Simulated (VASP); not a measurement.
# NdZrS2 in VASP: a series of runs, part 2 of 2

VASP 6.6.1. The steps go on from the part before.

## 4. Relaxation of cell and atoms, PBE

Contents of INCAR:

```
SYSTEM = NdZrS2
ALGO     = Normal         ! electronic algorithm
EDIFF    = 1E-7           ! SCF threshold, eV
EDIFFG   = -0.08          ! ionic threshold
ENCUT    = 500            ! plane-wave cutoff, eV
GGA      = PE             ! functional
GGA_COMPAT= .FALSE.      
IBRION   = 2              ! ionic algorithm
ISIF     = 3              ! what is computed and relaxed
ISMEAR   = 0              ! smearing method
LASPH    = .TRUE.         ! aspherical terms in the spheres
LCHARG   = .FALSE.        ! write CHGCAR
LMAXMIX  = 6              ! l up to which the mixer works
LREAL    = .FALSE.        ! projectors in reciprocal space
LWAVE    = .FALSE.        ! write WAVECAR
NELM     = 200            ! most SCF steps
NELMIN   = 4            
NSW      = 36             ! ionic steps
PREC     = Accurate       ! precision mode
SIGMA    = 0.2            ! smearing width, eV
```

Contents of KPOINTS:

```
k-points
0
G
  3 3 3
  0 0 0
```

Contents of POSCAR:

```
NdZrS2
1.0
    6.4942237100      0.0000000000      0.0000000000
    0.0000000000      6.4942237100      0.0000000000
    0.0000000000      0.0000000000      5.1147296100
Nd Zr S
2 2 4
Direct
    0.0000000000      0.5000000000      0.5000000000
    0.5000000000      0.0000000000      0.5000000000
    0.0000000000      0.0000000000      0.0000000000
    0.5000000000      0.5000000000      0.0000000000
    0.2496159000      0.7496159000      0.5000000000
    0.7503841000      0.2503841000      0.5000000000
    0.2503841000      0.2496159000      0.5000000000
    0.7496159000      0.7503841000      0.5000000000
```

Potentials or basis: VASP PAW PBE potentials, release 64 (Nd_3, Zr_sv, S), 4f in core.

On the command line:

```bash
cat potpaw_PBE.64/Nd_3/POTCAR potpaw_PBE.64/Zr_sv/POTCAR potpaw_PBE.64/S/POTCAR > POTCAR
mpirun -np 1 vasp_std > vasp.out
```

OUTCAR:

```text
SYSTEM = NdZrS2
   EDIFF = 1E-7
   EDIFFG = -0.08
   ENCUT = 500
   GGA = PE
   IBRION = 2
   ISIF = 3
   ISMEAR = 0
   LASPH = .TRUE.
   LREAL = .FALSE.
   NELM = 200
   NELMIN = 4
   NSW = 36
   PREC = Accurate

 ion  position               nearest neighbor table
   1  0.000  0.500  0.500-   5 2.29   6 2.29   7 2.30   8 2.30
   2  0.500  0.000  0.500-   7 2.29   8 2.29   5 2.30   6 2.30
   3  0.000  0.000  0.000-
   4  0.500  0.500  0.000-
   5  0.250  0.750  0.500-   1 2.29   2 2.30
   6  0.750  0.250  0.500-   1 2.29   2 2.30
   7  0.250  0.250  0.500-   2 2.29   1 2.30
   8  0.750  0.750  0.500-   2 2.29   1 2.30

  LATTYP: Found a simple tetragonal cell.
 ALAT       =     6.4942237100
 C/A-ratio  =     0.7875813705

  Lattice vectors:

 A1 = (   6.4942237100,   0.0000000000,   0.0000000000)
 A2 = (   0.0000000000,   6.4942237100,   0.0000000000)
 A3 = (   0.0000000000,   0.0000000000,   5.1147296100)

Analysis of symmetry for initial positions (statically):
=====================================================================
 Subroutine PRICEL returns:
 Original cell was already a primitive cell.

 Routine SETGRP: Setting up the symmetry group for a
 simple tetragonal supercell.

 Subroutine GETGRP returns: Found 16 space group operations
 (whereof  8 operations were pure point group operations)
 out of a pool of 16 trial point group operations.

The static configuration has the point symmetry C_4h.
 The point group associated with its full space group is D_4h.

Analysis of symmetry for dynamics (positions and initial velocities):
=====================================================================
 Subroutine PRICEL returns:
 Original cell was already a primitive cell.

 Routine SETGRP: Setting up the symmetry group for a
 simple tetragonal supercell.

 Subroutine GETGRP returns: Found 16 space group operations
 (whereof  8 operations were pure point group operations)
 out of a pool of 16 trial point group operations.
[... 106 lines left out ...]
   NELECT =      70.0000    total number of electrons
   NUPDOWN=      -1.0000    fix difference up-down
   EMIN   =  10.00;   EMAX   =-10.00  energy-range for DOS
   EFERMI =   0.00;   METHOD = LEGACY
   ISMEAR =     0;   SIGMA  =   0.20  broadening in eV -4-tet -1-fermi 0-gaus
   EFERMI_NEDOS =   21; number of points for ismear=-14 and -15
   IALGO  =     38    algorithm
   IMIX   =      4    mixing-type and parameters
     AMIX     =   0.40;   BMIX     =  1.00
     AMIX_MAG =   1.60;   BMIX_MAG =  1.00
  volume/ion in A,a.u.               =      26.96       181.96
  Fermi-wavevector in a.u.,A,eV,Ry     =   1.124989  2.125922 17.219551  1.265601
  Thomas-Fermi vector in A             =   2.261664
   LORBIT       =      0    0 simple, 1 ext, 2 COOP (PROOUT), +10 PAW based schemes
   GGA     = PE    functional components
   LHFCALC =     F    Hartree Fock is set to
   AEXX    =    0.0000 exact exchange contribution
   IVDW    =     0    specifies the selected vdW correction
   LEPSILON=     F    determine dielectric tensor
   LRPA    =     F    only Hartree local field effects (RPA)
 conjugate gradient relaxation of ions
 non-spin polarized calculation
 Gauss-broadening in eV      SIGMA  =   0.20
  energy-cutoff  :      500.00
  volume of cell :      215.71
 maximum number of plane-waves:      5502
 NGX is ok and might be reduce to    48
   NGX = 23   NGY = 23   NGZ = 19

--------------------------------------- Ionic step        1  -------------------------------------------

 number of electron      69.9999984 magnetization

 Free energy of the ion-electron system (eV)
  ---------------------------------------------------
  ext. energy  EPLUGINS =         0.00000000
  ---------------------------------------------------
  free energy    TOTEN  =       -35.16806441 eV

  energy without entropy =      -34.90680824  energy(sigma->0) =      -35.03743633

------------------------ aborting loop because EDIFF is reached ----------------------------------------

  FORCE on cell =-STRESS in cart. coord.  units (eV):
  Direction    XX          YY          ZZ          XY          YZ          ZX
  --------------------------------------------------------------------------------------
  -------------------------------------------------------------------------------------
  Total       54.2161088     54.2161088    -19.8520987      0.0000000      0.0000000     -0.0000000
  in kB      402.6815739    402.6815739   -147.4483236      0.0000000      0.0000000     -0.0000000
  external PRESSURE =     219.3049414 kB  Pullay stress =       0.0000000 kB
[... 664 lines left out ...]
     41       7.4490      0.00000
     42       7.4762      0.00000

[... ionic steps 4 to 12 ...]

--------------------------------------- Ionic step       13  -------------------------------------------

 number of electron      69.9999996 magnetization

------------------------ aborting loop because EDIFF is reached ----------------------------------------
[... 79 lines left out ...]
--------------------------------------- Ionic step       15  -------------------------------------------

 number of electron      70.0000000 magnetization

 Free energy of the ion-electron system (eV)
  ---------------------------------------------------
  ext. energy  EPLUGINS =         0.00000000
  ---------------------------------------------------
  free energy    TOTEN  =       -49.94541476 eV

  energy without entropy =      -49.84289271  energy(sigma->0) =      -49.89415373

 E-fermi :   6.3255     XC(G=0): -10.2201

 val. band max:        6.3028539149   @ k =   0.0000   0.0000   0.3333
 cond. band min:       6.3582552582   @ k =   0.0000   0.0000   0.3333
 fundamental gap:      0.0554013433
 Fermi energy:         6.3254560453
[... 303 lines left out ...]
  FREE ENERGIE OF THE ION-ELECTRON SYSTEM (eV)
  ---------------------------------------------------
  free  energy   TOTEN  =       -49.9454147579 eV

  energy  without entropy=      -49.8428927096  energy(sigma->0) =      -49.89415373

 reached required accuracy - stopping structural energy minimisation
```

OSZICAR:

```text
N       E                     dE             d eps       ncg     rms          rms(c)
DAV:   1     0.652901251237E+03    0.65290E+03   -0.33226E+04   504   0.150E+03
DAV:   2     0.869842294949E+01   -0.64420E+03   -0.63457E+03   612   0.387E+02
DAV:   3    -0.476539120587E+02   -0.56352E+02   -0.55853E+02   776   0.970E+01
[... 291 lines left out ...]
DAV:   7    -0.499454144499E+02    0.33798E-04   -0.20705E-04   658   0.612E-02    0.773E-03
DAV:   8    -0.499454153654E+02   -0.91551E-06   -0.10971E-05   770   0.123E-02    0.285E-03
DAV:   9    -0.499454142410E+02    0.11244E-05   -0.71681E-07   642   0.440E-03    0.258E-03
DAV:  10    -0.499454147401E+02   -0.49909E-06   -0.11058E-07   344   0.152E-03    0.709E-04
DAV:  11    -0.499454147579E+02   -0.17776E-07   -0.28328E-08   262   0.652E-04
  15 F= -.49945415E+02 E0= -.49894154E+02  d E =-.118539E-01
```

Run time: 12 min. Hardware: 1 thread of Intel Xeon Platinum 8488C (Sapphire Rapids), shared host; peak memory 0.34 GiB.

What came out:

```
Free energy                           : -49.9454 eV
Relaxed volume                        : 23.36 Å³/atom
Relaxed cell                          : a = 7.421 Å, b = 7.421 Å, c = 3.394 Å, α = 90.00°, β = 90.00°, γ = 90.00°
Space group after relaxing (to 0.1 Å) : P4/mmm (No. 123)
Pressure after relaxing               : 0.0 GPa
Band gap on the k mesh                : zero (bands 35 and 36 overlap by 1.26 eV)
```

Final structure:
```yaml
crystal:
  lattice:
    - [7.42100, 0.00000, 0.00000]
    - [0.00000, 7.42100, 0.00000]
    - [0.00000, 0.00000, 3.39409]
  atoms:
    - { symbol: Nd, position: [0.00000, 0.50000, 0.50000] }
    - { symbol: Nd, position: [0.50000, 0.00000, 0.50000] }
    - { symbol: Zr, position: [0.00000, 0.00000, 0.00000] }
    - { symbol: Zr, position: [0.50000, 0.50000, 0.00000] }
    - { symbol: S, position: [0.25000, 0.75000, 0.50000] }
    - { symbol: S, position: [0.75000, 0.25000, 0.50000] }
    - { symbol: S, position: [0.25000, 0.25000, 0.50000] }
    - { symbol: S, position: [0.75000, 0.75000, 0.50000] }
```

Caveat: the k points lie up to 0.62 Å⁻¹ apart in the final cell, too coarse for converged energies and pressures of a metal; the electronic state changed during the relaxation; a cell axis changed by over 15 % at a fixed basis, so the end point is rough; spin-orbit coupling is left out, which moves the levels of the heavy elements; the 4f electrons are frozen in the core, so they carry no moment and show no levels; the run has no spin polarisation.

## 5. Overview

```tsv
task	spin	cell	k mesh	smearing	gap on the mesh (eV)	pressure (GPa)
single point	off	a = 3.897, b = 3.897, c = 5.501 Å, 4 atoms, atomic positions A	10 × 10 × 8	gaussian 0.1 eV	none	0.0
single point	collinear	a = 3.903, b = 3.903, c = 5.499 Å, 4 atoms, atomic positions A	4 × 4 × 4	gaussian 0.1 eV	none	-0.2
relaxation of cell and atoms	off	relaxed from a = 6.494, b = 6.494, c = 5.115 Å, 8 atoms, atomic positions B	3 × 3 × 3	gaussian 0.2 eV	none	0.0
```

Alike in all rows: level PBE; potentials or basis VASP PAW PBE potentials, release 64 (Nd_3, Zr_sv, S), 4f in core; cutoff (eV) 500.

Caveats: some runs use coarse meshes; spin-orbit coupling is left out, which moves the levels of the heavy elements; the 4f electrons are frozen in the core, so they carry no moment and show no levels; the magnetic or orbital state may not be the lowest (at least some runs); the electronic state changed during the relaxation (at least some runs); a cell axis changed by over 15 % at a fixed basis, so the end point is rough (at least some runs).

Total energies depend on the potentials used, so only differences within one code and one set of settings carry meaning.
